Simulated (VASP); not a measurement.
# Zr in VASP: single point with revPBE

Aim: the single point of Zr with revPBE.

All numbers are computed with VASP 6.6.1; they aren't measurements. Logs are shortened: lines on timing, memory, paths and dates and some standing lists are left out, and cuts for length are marked.

### Step 1. The cell of the first run

The cell holds a single atom in a box, 1 atom: a = 14.000 Å, b = 14.400 Å, c = 14.800 Å, α = 90.00°, β = 90.00°, γ = 90.00°.

### Step 2. Single point, revPBE, collinear spin

File INCAR:

```
SYSTEM = Zr
  ALGO = Normal
  EDIFF = 1E-6
  ENCUT = 400
  GGA = RE
  GGA_COMPAT = .FALSE.
  ISIF = 2
  ISMEAR = -1
  ISPIN = 2
  ISYM = 0
  LASPH = .TRUE.
  LCHARG = .TRUE.
  LELF = .TRUE.
  LMAXMIX = 4
  LORBIT = 11
  LREAL = .FALSE.
  LVHAR = .TRUE.
  LWAVE = .FALSE.
  MAGMOM = 2
  NBANDS = 16
  NELM = 200
  PREC = Accurate
  SIGMA = 0.01
```

File KPOINTS:

```
k-points
0
G
  1 1 1
  0 0 0
```

File POSCAR:

```
Zr
1.0
   14.0000000000      0.0000000000      0.0000000000
    0.0000000000     14.4000000000      0.0000000000
    0.0000000000      0.0000000000     14.8000000000
Zr
1
Direct
    0.5000000000      0.5000000000      0.5000000000
```

Potentials or basis: VASP PAW PBE potentials, release 64 (Zr_sv).

On the command line:

```bash
cat potpaw_PBE.64/Zr_sv/POTCAR > POTCAR
mpirun -np 1 vasp_gam > vasp.out
```

OUTCAR:

```text
SYSTEM = Zr
   EDIFF = 1E-6
   ENCUT = 400
   GGA = RE
   ISIF = 2
   ISMEAR = -1
   ISPIN = 2
   ISYM = 0
   LASPH = .TRUE.
   LORBIT = 11
   LREAL = .FALSE.
   NELM = 200
   PREC = Accurate

 ion  position               nearest neighbor table
   1  0.500  0.500  0.500-

IMPORTANT INFORMATION: All symmetrisations will be switched off!
NOSYMM: (Re-)initialisation of all symmetry stuff for point group C_1.

----------------------------------------------------------------------------------------

                                     Primitive cell

  volume of cell :    2983.6800

  direct lattice vectors                    reciprocal lattice vectors
    14.000000000  0.000000000  0.000000000     0.071428571  0.000000000  0.000000000
     0.000000000 14.400000000  0.000000000     0.000000000  0.069444444  0.000000000
     0.000000000  0.000000000 14.800000000     0.000000000  0.000000000  0.067567568

  length of vectors
    14.000000000 14.400000000 14.800000000     0.071428571  0.069444444  0.067567568

  position of ions in fractional coordinates (direct lattice)
     0.500000000  0.500000000  0.500000000

  ion indices of the primitive-cell ions
   primitive index   ion index
                 1           1

----------------------------------------------------------------------------------------

 KPOINTS: k-points

Automatic generation of k-mesh.
 Grid dimensions read from file:
 generate k-points for:    1    1    1

 Generating k-lattice:

  Cartesian coordinates                     Fractional coordinates (reciprocal lattice)
     0.071428571  0.000000000  0.000000000     1.000000000  0.000000000  0.000000000
     0.000000000  0.069444444  0.000000000     0.000000000  1.000000000  0.000000000
     0.000000000  0.000000000  0.067567568     0.000000000  0.000000000  1.000000000

  Length of vectors
     0.071428571  0.069444444  0.067567568

  Shift w.r.t. Gamma in fractional coordinates (k-lattice)
     0.000000000  0.000000000  0.000000000

 Subroutine IBZKPT returns following result:
 ===========================================

 Found      1 irreducible k-points:

 Following reciprocal coordinates:
            Coordinates               Weight
  0.000000  0.000000  0.000000      1.000000
   k-points           NKPTS =      1   k-points in BZ     NKDIM =      1   number of bands    NBANDS=     16
   number of dos      NEDOS =    301   number of ions     NIONS =      1
   total plane-waves  NPLWV = 903168
   dimension x,y,z NGX =    96 NGY =   96 NGZ =   98
   dimension x,y,z NGXF=   192 NGYF=  192 NGZF=  196
   ions per type =               1
   NGX,Y,Z   is equivalent  to a cutoff of  11.40, 11.08, 11.01 a.u.
   NGXF,Y,Z  is equivalent  to a cutoff of  22.80, 22.17, 22.02 a.u.
 SYSTEM =  Zr
   PREC   = accura    normal or accurate (medium, high low for compatibility)
   ISTART =      0    job   : 0-new  1-cont  2-samecut
   ICHARG =      2    charge: 1-file 2-atom 10-const
   ISPIN  =      2    spin polarized calculation?
   LNONCOLLINEAR =      F non collinear calculations
   LSORBIT =      F    spin-orbit coupling
   LASPH  =      T    aspherical Exc in radial PAW
   ENCUT  =  400.0 eV  29.40 Ry    5.42 a.u.  22.83 23.48 24.14*2*pi/ulx,y,z
   NELM   =    200;   NELMIN=  2; NELMDL= -5     # of ELM steps
   EDIFF  = 0.1E-05   stopping-criterion for ELM
   LREAL  =      F    real-space projection
   EDIFFG = 0.1E-04   stopping-criterion for IOM
   NSW    =      0    number of steps for IOM
   IBRION =     -1    ionic relax: 0-MD 1-quasi-New 2-CG
   NFREE  =      0    steps in history (QN), initial steepest desc. (CG)
   ISIF   =      2    stress and relaxation
   ISYM   =      0    0-nonsym 1-usesym 2-fastsym
   POTIM  = 0.5000    time-step for ionic-motion
   TEBEG  =    0.0;   TEEND  =   0.0 temperature during run
   PSTRESS=    0.0 pullay stress
   NELECT =      12.0000    total number of electrons
   NUPDOWN=      -1.0000    fix difference up-down
   EMIN   =  10.00;   EMAX   =-10.00  energy-range for DOS
   EFERMI =   0.00;   METHOD = LEGACY
   ISMEAR =    -1;   SIGMA  =   0.01  broadening in eV -4-tet -1-fermi 0-gaus
   EFERMI_NEDOS =   21; number of points for ismear=-14 and -15
   IALGO  =     38    algorithm
   IMIX   =      4    mixing-type and parameters
     AMIX     =   0.40;   BMIX     =  1.00
     AMIX_MAG =   1.60;   BMIX_MAG =  1.00
  volume/ion in A,a.u.               =    2983.68     20134.87
  Fermi-wavevector in a.u.,A,eV,Ry     =   0.260346  0.491983  0.922205  0.067780
  Thomas-Fermi vector in A             =   1.088001
   LORBIT       =     11    0 simple, 1 ext, 2 COOP (PROOUT), +10 PAW based schemes
   GGA     = RE    functional components
   LHFCALC =     F    Hartree Fock is set to
   AEXX    =    0.0000 exact exchange contribution
   IVDW    =     0    specifies the selected vdW correction
   LEPSILON=     F    determine dielectric tensor
   LRPA    =     F    only Hartree local field effects (RPA)
 spin polarized calculation
  energy-cutoff  :      400.00
  volume of cell :     2983.68
 maximum number of plane-waves:     27122
 NGX is ok and might be reduce to    90

 number of electron      12.0000000 magnetization       2.0000385

 Free energy of the ion-electron system (eV)
  ---------------------------------------------------
  ext. energy  EPLUGINS =         0.00000000
  ---------------------------------------------------
  free energy    TOTEN  =        -2.33390507 eV

  energy without entropy =       -2.33390507  energy(sigma->0) =       -2.33390507

 E-fermi :  -3.5441     XC(G=0):  -0.5430

 val. band max:       -3.8313136073   @ k =   0.0000   0.0000   0.0000
 cond. band min:      -3.2337520792   @ k =   0.0000   0.0000   0.0000
 fundamental gap:      0.5975615282
 Fermi energy:        -3.5440702210

 spin component 1

 k-point     1 :       0.0000    0.0000    0.0000
  band No.  band energies     occupation
      1     -54.2474      1.00000
      2     -32.3335      1.00000
      3     -32.3329      1.00000
      4     -32.1590      1.00000
      5      -4.3789      1.00000
      6      -4.0104      1.00000
[... 8 lines left out ...]
     15       0.4571      0.00000
     16       0.4843      0.00000
 Fermi energy:        -3.5440702210

 spin component 2

 k-point     1 :       0.0000    0.0000    0.0000
  band No.  band energies     occupation
      1     -53.4134      1.00000
      2     -31.4525      1.00000
      3     -31.4521      1.00000
      4     -30.9945      1.00000
      5      -3.8313      1.00000
      6      -2.9237      0.00000
[... 8 lines left out ...]
     15       0.4474      0.00000
     16       0.4930      0.00000

------------------------ aborting loop because EDIFF is reached ----------------------------------------

  FORCE on cell =-STRESS in cart. coord.  units (eV):
  Direction    XX          YY          ZZ          XY          YZ          ZX
  --------------------------------------------------------------------------------------
  -------------------------------------------------------------------------------------
  Total       -0.0553206     -0.0559093     -0.0571461     -0.0003284      0.0009358     -0.0014144
  in kB       -0.0297061     -0.0300222     -0.0306863     -0.0001764      0.0005025     -0.0007595
  external PRESSURE =      -0.0301382 kB  Pullay stress =       0.0000000 kB

 VOLUME and BASIS-vectors are now :
 -----------------------------------------------------------------------------
  energy-cutoff  :      400.00
  volume of cell :     2983.68
      direct lattice vectors                 reciprocal lattice vectors
    14.000000000  0.000000000  0.000000000     0.071428571  0.000000000  0.000000000
     0.000000000 14.400000000  0.000000000     0.000000000  0.069444444  0.000000000
     0.000000000  0.000000000 14.800000000     0.000000000  0.000000000  0.067567568

 POSITION                                       TOTAL-FORCE (eV/Angst)
 -----------------------------------------------------------------------------------
      7.00000      7.20000      7.40000         0.000000      0.000000     -0.000001
 -----------------------------------------------------------------------------------
    total drift:                                0.000000      0.000000     -0.000001

  FREE ENERGIE OF THE ION-ELECTRON SYSTEM (eV)
  ---------------------------------------------------
  free  energy   TOTEN  =        -2.3339050655 eV

  energy  without entropy=       -2.3339050655  energy(sigma->0) =       -2.33390507

 total charge

# of ion       s       p       d       tot
------------------------------------------
    1        2.326   5.867   1.467   9.660

 magnetization (x)

# of ion       s       p       d       tot
------------------------------------------
    1        0.032   0.003   1.351   1.386
```

Run time: 8.9 min. Hardware: 1 thread of Intel Xeon (Emerald Rapids), shared host; peak memory 2 GiB.

Results:

- Free energy: -2.3339 eV
- Pressure: 0.0 GPa
- Band gap on the k mesh: 0.60 eV
- Net moment: 2.00 μB per cell
- Site moments: Zr +1.39 μB
- Valence electrons inside the program's atomic spheres: Zr 9.66

Levels at points of the mesh, in eV from the valence-band top:
Spin up:
```
           k point  band 3  band 4  band 5  band 6  band 7  band 8  band 9  band 10  band 11  band 12
(0.00, 0.00, 0.00)  -28.50  -28.33   -0.55   -0.18   -0.18    0.60    0.60     0.70     2.36     2.56
```
Spin down:
```csv
k point,band 2,band 3,band 4,band 5,band 6,band 7,band 8,band 9
"(0.00, 0.00, 0.00)",-27.62,-27.62,-27.16,0.00,0.91,0.91,1.50,1.83
```

Caveat: the PAW data sets were made with another functional, which shifts forces and pressure a little.
